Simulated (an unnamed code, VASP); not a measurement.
Two plane-wave programs on Sc2C

```
Sc C
1.0
     1.66754    0.96276    5.52066
    -1.66754    0.96276    5.52066
     0.00000   -1.92551    5.52066
Sc C
2 1
Cartesian
  0.0000 0.0000 12.2721
  0.0000 0.0000 4.2899
  0.0000 0.0000 0.0000
```

Alike in both runs: functional r2SCAN; k mesh 15 × 15 × 15; occupations gaussian, width 0.1 eV; no spin polarisation.

The unnamed code relaxed the structure, and its values are those at the end. VASP's run is a single point on that final structure, the one shown.

```csv
,VASP,unnamed code
version,VASP 6.6.1,unnamed code
potentials or method,"VASP PAW PBE potentials, release 64 (Sc_sv, C)","scalar-relativistic, plane waves, PAW"
plane-wave cutoff (eV),520,500
valence electrons in the cell,26,26
```

|  | VASP | unnamed code | unnamed code less VASP |
| --- | --- | --- | --- |
| gap on the k mesh at the Fermi level (eV) | none | none | - |
| pressure (GPa) | 0.7 | 0.0 | -0.70 |
| rms of the force components (eV/Å) | 0.045 | 0.002 | -0.0437 |

VASP's potentials were made for PBE, not for r2SCAN. A gap of «none» marks a metal or a gap that the smearing closes. The functional is the same, so the differences come from potentials, cutoffs and numerics.
